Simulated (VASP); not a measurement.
Runs of VASP 6.6.1 on Al. The structure is that of space group Im-3m (No. 229), or close to it. The cells are those of the table. This isn't the form of Al at room conditions, which is fcc.

```csv
task,level,cell,smearing,gap on the mesh (eV),pressure (GPa)
single point,PBEsol+D3(BJ),"a = 2.780 Å, angles 109.5°, 1 atom",fermi-dirac 0.05 eV,none,-3.1
single point,revPBE+D4,"a = 2.207 Å, angles 109.5°, 1 atom",tetrahedron,none,(a)
relaxation of cell and atoms,PBEsol,"relaxed from a = 2.760 Å, angles 109.5°, 1 atom",fermi-dirac 0.05 eV,none,0.0
single point,revPBE,"a = 2.780 Å, angles 109.5°, 1 atom",fermi-dirac 0.05 eV,none,2.4
```

Alike in all rows: potentials or basis VASP PAW PBE potentials, release 64 (Al); no spin polarisation; k mesh 17 × 17 × 17; cutoff (eV) 500.

Question: Estimate the missing entries.

Answer: (a) 204.6.

Caveats: the PAW data sets were made with another functional, which shifts forces and pressure a little; the cell stands under tension (at least some runs); the cell stands under pressure (at least some runs); the dispersion term is far too large for a dense solid, which distorts pressure and volume (at least some runs); tetrahedron occupations give inexact forces and stress in metals (at least some runs).

A gap of «none» marks levels without a gap at the run's occupations.

Wall time of the runs: PBEsol+D3(BJ) single point, 7.9 s; revPBE single point, 8.3 s; PBEsol cell relaxation, 11 s; revPBE+D4 single point, 12 s. They ran on one MPI rank of Intel Xeon (Emerald Rapids) or Intel Xeon 8481C. Launch command: `mpirun -np 1 vasp_std > vasp.out`. The times give a sense of scale, and aren't a controlled comparison. The hosts were shared with other jobs, which can slow a run.
